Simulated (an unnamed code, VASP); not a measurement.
# Two plane-wave programs on Tl

File INCAR:

```
SYSTEM = Tl
PREC = Accurate ; ENCUT = 520
EDIFF = 1E-6 ; ISMEAR = -1
SIGMA = 0.05 ; LREAL = .False.
LASPH = .True. ; NELM = 60
ALGO = Fast ; ISIF = 2
LWAVE = .False. ; LCHARG = .False.
GGA = PE ; NBANDS = 26
```

KPOINTS

```
regular mesh
0
Gamma
  9 9 9
  0 0 0
```

Contents of POSCAR:

```
Tl
1.0
    1.8044894257      1.0418224557      8.3488557588
   -1.8044894257      1.0418224557      8.3488557588
    0.0000000000     -2.0836449114      8.3488557588
Tl
3
Direct
    0.7790593400      0.7790593400      0.7790593400
    0.2209406600      0.2209406600      0.2209406600
    0.0000000000      0.0000000000      0.0000000000
```

The input input.yaml:

```yaml
crystal:
  lattice:
    - [1.8044894257, 1.0418224557, 8.3488557588]
    - [-1.8044894257, 1.0418224557, 8.3488557588]
    - [0.0, -2.0836449114, 8.3488557588]
  atoms:
    - { symbol: Tl, position: [0.77905934, 0.77905934, 0.77905934] }
    - { symbol: Tl, position: [0.22094066, 0.22094066, 0.22094066] }
    - { symbol: Tl, position: [0.0, 0.0, 0.0] }
hamiltonian:
  xc: pbe
  pseudopotentials: { kind: paw }
kpoints:
  mp_grid: { grid: [9, 9, 9] }
scf:
  occupations: { method: fermi_dirac, width: 0.05 }
output:
  forces: true
  stress: true
  eigenvalues: true
  write_density: true
  write_potential: true
  elf: true
  volumetric_format: npy
```

Alike in both runs: task single point; functional PBE; k mesh 9 × 9 × 9; occupations fermi-dirac, width 0.05 eV; no spin polarisation.

|  | VASP | unnamed code |
| --- | --- | --- |
| version | VASP 6.6.1 | unnamed code |
| potentials or method | VASP PAW PBE potentials, release 64 (Tl_d) | unnamed-code PAW |
| plane-wave cutoff (eV) | 520 | 420 |
| valence electrons in the cell | 39 | 39 |

|  | VASP | unnamed code | unnamed code less VASP |
| --- | --- | --- | --- |
| gap on the k mesh at the Fermi level (eV) | none | none | - |
| pressure (GPa) | 0.0 | 0.1 | +0.06 |
| traceless stress, the component that is largest in VASP (GPa) | 0.18 | 0.18 | 0.000 |
| rms of the force components (eV/Å) | 0.004 | 0.004 | 0.0000 |

Atom by atom the forces differ by 0.000 eV/Å (rms over components). A gap of «none» marks a metal or a gap that the smearing closes.

Spin-orbit coupling is off throughout.

Time and hardware:

|  | VASP | unnamed code |
| --- | --- | --- |
| wall time | not given | 2.9 s |
| run on | 1 core | 2 threads |
| processor | virtual AMD Turin | Intel Xeon Platinum 8581C (Emerald Rapids) |
| launch command | `mpirun -np 1 vasp_std > vasp.out` | `dft run input.yaml --threads 2 --pin off --max-ram 5120MiB --backend cpu --events-out ev --progress --plain --runs-dir out` |

Each run was timed once on a shared host, so it is rough. A time includes anything else that the run computed. The unnamed code was a development build. These times show the scale of the cost.
